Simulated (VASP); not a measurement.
# S (Fm-3m) in VASP: single point with PBE

Aim: the single point of S with PBE.

Everything below comes from runs of VASP 6.6.1. Logs are shortened: lines on timing, memory, paths and dates and some standing lists are left out, and cuts for length are marked.

### Step 1. The cell of the first run

Symmetry: Fm-3m, No. 225, cubic system. Conventional cell: a = 3.991 Å, b = 3.991 Å, c = 3.991 Å, α = 90.00°, β = 90.00°, γ = 90.00°. Within 3.7 Å of S (site symmetry m-3m) lie 12 S at 2.82 Å.

This isn't the form of S at room conditions, which is orthorhombic, of S8 rings.

### Step 2. Single point, PBE

Input file INCAR:

```
SYSTEM = S
PREC = Accurate
ENCUT = 500
EDIFF = 1E-6
ISMEAR = -1
SIGMA = 0.08
LREAL = .FALSE.
LASPH = .TRUE.
NELM = 120
ALGO = Normal
ISIF = 2
LWAVE = .FALSE.
LCHARG = .TRUE.
GGA = PE
LELF = .TRUE.
LVHAR = .TRUE.
NBANDS = 9
GGA_COMPAT = .FALSE.
```

Input file KPOINTS:

```
Automatic mesh
0
G
  17 17 17
  0 0 0
```

Input file POSCAR:

```
S
1.0
    0.0000000000      1.9952990109      1.9952990109
    1.9952990109      0.0000000000      1.9952990109
    1.9952990109      1.9952990109      0.0000000000
S
1
Direct
    0.0000000000      0.0000000000      0.0000000000
```

Potentials or basis: VASP PAW PBE potentials, release 64 (S).

Run with:

```bash
> cat potpaw_PBE.64/S/POTCAR > POTCAR
> mpirun -np 1 vasp_std > vasp.out
```

OUTCAR:

```text
SYSTEM = S
   PREC = Accurate
   ENCUT = 500
   EDIFF = 1E-6
   ISMEAR = -1
   LREAL = .FALSE.
   LASPH = .TRUE.
   NELM = 120
   ISIF = 2
   GGA = PE

 ion  position               nearest neighbor table
   1  0.000  0.000  0.000-

  LATTYP: Found a face centered cubic cell.
 ALAT       =     3.9905980218

  Lattice vectors:

 A1 = (   0.0000000000,   1.9952990109,   1.9952990109)
 A2 = (   1.9952990109,   0.0000000000,   1.9952990109)
 A3 = (   1.9952990109,   1.9952990109,   0.0000000000)

Analysis of symmetry for initial positions (statically):
=====================================================================
 Subroutine PRICEL returns:
 Original cell was already a primitive cell.

 Routine SETGRP: Setting up the symmetry group for a
 face centered cubic supercell.

 Subroutine GETGRP returns: Found 48 space group operations
 (whereof 48 operations were pure point group operations)
 out of a pool of 48 trial point group operations.

The static configuration has the point symmetry O_h .

Analysis of symmetry for dynamics (positions and initial velocities):
=====================================================================
 Subroutine PRICEL returns:
 Original cell was already a primitive cell.

 Routine SETGRP: Setting up the symmetry group for a
 face centered cubic supercell.

 Subroutine GETGRP returns: Found 48 space group operations
 (whereof 48 operations were pure point group operations)
 out of a pool of 48 trial point group operations.

The dynamic configuration has the point symmetry O_h .

 Subroutine INISYM returns: Found 48 space group operations
 (whereof 48 operations are pure point group operations),
 and found     1 'primitive' translations

----------------------------------------------------------------------------------------

                                     Primitive cell

  volume of cell :      15.8874

  direct lattice vectors                    reciprocal lattice vectors
     0.000000000  1.995299011  1.995299011    -0.250589008  0.250589008  0.250589008
     1.995299011  0.000000000  1.995299011     0.250589008 -0.250589008  0.250589008
     1.995299011  1.995299011  0.000000000     0.250589008  0.250589008 -0.250589008

  length of vectors
     2.821778922  2.821778922  2.821778922     0.434032894  0.434032894  0.434032894

  position of ions in fractional coordinates (direct lattice)
     0.000000000  0.000000000  0.000000000

  ion indices of the primitive-cell ions
[... 72 lines left out ...]
   ENCUT  =  500.0 eV  36.75 Ry    6.06 a.u.   5.14  5.14  5.14*2*pi/ulx,y,z
   NELM   =    120;   NELMIN=  2; NELMDL= -5     # of ELM steps
   EDIFF  = 0.1E-05   stopping-criterion for ELM
   LREAL  =      F    real-space projection
   EDIFFG = 0.1E-04   stopping-criterion for IOM
   NSW    =      0    number of steps for IOM
   IBRION =     -1    ionic relax: 0-MD 1-quasi-New 2-CG
   NFREE  =      0    steps in history (QN), initial steepest desc. (CG)
   ISIF   =      2    stress and relaxation
   ISYM   =      2    0-nonsym 1-usesym 2-fastsym
   POTIM  = 0.5000    time-step for ionic-motion
   TEBEG  =    0.0;   TEEND  =   0.0 temperature during run
   PSTRESS=    0.0 pullay stress
   NELECT =       6.0000    total number of electrons
   NUPDOWN=      -1.0000    fix difference up-down
   EMIN   =  10.00;   EMAX   =-10.00  energy-range for DOS
   EFERMI =   0.00;   METHOD = LEGACY
   ISMEAR =    -1;   SIGMA  =   0.08  broadening in eV -4-tet -1-fermi 0-gaus
   EFERMI_NEDOS =   21; number of points for ismear=-14 and -15
   IALGO  =     38    algorithm
   IMIX   =      4    mixing-type and parameters
     AMIX     =   0.40;   BMIX     =  1.00
     AMIX_MAG =   1.60;   BMIX_MAG =  1.00
  volume/ion in A,a.u.               =      15.89       107.21
  Fermi-wavevector in a.u.,A,eV,Ry     =   1.183334  2.236177 19.051950  1.400279
  Thomas-Fermi vector in A             =   2.319570
   LORBIT       =      0    0 simple, 1 ext, 2 COOP (PROOUT), +10 PAW based schemes
   GGA     = PE    functional components
   LHFCALC =     F    Hartree Fock is set to
   AEXX    =    0.0000 exact exchange contribution
   IVDW    =     0    specifies the selected vdW correction
   LEPSILON=     F    determine dielectric tensor
   LRPA    =     F    only Hartree local field effects (RPA)
 non-spin polarized calculation
  energy-cutoff  :      500.00
  volume of cell :       15.89
 maximum number of plane-waves:       415
 NGX is ok and might be reduce to    24

 number of electron       5.9999999 magnetization

 Free energy of the ion-electron system (eV)
  ---------------------------------------------------
  ext. energy  EPLUGINS =         0.00000000
  ---------------------------------------------------
  free energy    TOTEN  =        -2.83730132 eV

  energy without entropy =       -2.81830487  energy(sigma->0) =       -2.82780309

 E-fermi :   7.3854     XC(G=0): -11.1599

 val. band max:        7.3706234403   @ k =  -0.2353   0.3529   0.1176
 cond. band min:       7.4054241771   @ k =   0.4118   0.1765   0.0000
 fundamental gap:      0.0348007368
 Fermi energy:         7.3853720858

 k-point     1 :       0.0000    0.0000    0.0000
  band No.  band energies     occupation
      1      -9.2816      2.00000
      2      10.5706      0.00000
      3      10.5706      0.00000
      4      10.5706      0.00000
      5      19.5109      0.00000
      6      19.5109      0.00000
      7      19.5109      0.00000
      8      21.7259      0.00000
      9      24.8224      0.00000
[... 265 lines left out ...]
 k-point    24 :      -0.1176    0.0588    0.0000
  band No.  band energies     occupation
      1      -8.7685      2.00000
      2       8.3515      0.00001
      3       9.7010      0.00000
      4      10.4603      0.00000
      5      18.7801      0.00000
      6      20.0576      0.00000
      7      20.3293      0.00000
      8      22.9055      0.00000
      9      23.0853      0.00000

 [... further k-points ...]
[... 5 lines left out ...]
  --------------------------------------------------------------------------------------
  -------------------------------------------------------------------------------------
  Total       -0.0178562     -0.0178562     -0.0178562     -0.0000000      0.0000000      0.0000000
  in kB       -1.8007171     -1.8007171     -1.8007171     -0.0000000      0.0000000      0.0000000
  external PRESSURE =      -1.8007171 kB  Pullay stress =       0.0000000 kB

 VOLUME and BASIS-vectors are now :
 -----------------------------------------------------------------------------
  energy-cutoff  :      500.00
  volume of cell :       15.89
      direct lattice vectors                 reciprocal lattice vectors
     0.000000000  1.995299011  1.995299011    -0.250589008  0.250589008  0.250589008
     1.995299011  0.000000000  1.995299011     0.250589008 -0.250589008  0.250589008
     1.995299011  1.995299011  0.000000000     0.250589008  0.250589008 -0.250589008

 POSITION                                       TOTAL-FORCE (eV/Angst)
 -----------------------------------------------------------------------------------
      0.00000      0.00000      0.00000         0.000000     -0.000000      0.000000
 -----------------------------------------------------------------------------------
    total drift:                                0.000000     -0.000000     -0.000000

  FREE ENERGIE OF THE ION-ELECTRON SYSTEM (eV)
  ---------------------------------------------------
  free  energy   TOTEN  =        -2.8373013173 eV

  energy  without entropy=       -2.8183048655  energy(sigma->0) =       -2.82780309
```

It took 9.2 s on 1 thread of Intel Xeon 8481C, shared host; peak memory 0.14 GiB.

Results:

```yaml
Free_energy: -2.8373 eV
Pressure: -0.2 GPa
Band_gap_on_the_k_mesh: zero (bands 3 and 4 overlap by 5.51 eV)
```

The gap in the log of VASP goes by the Fermi energy; the results here count the filled bands.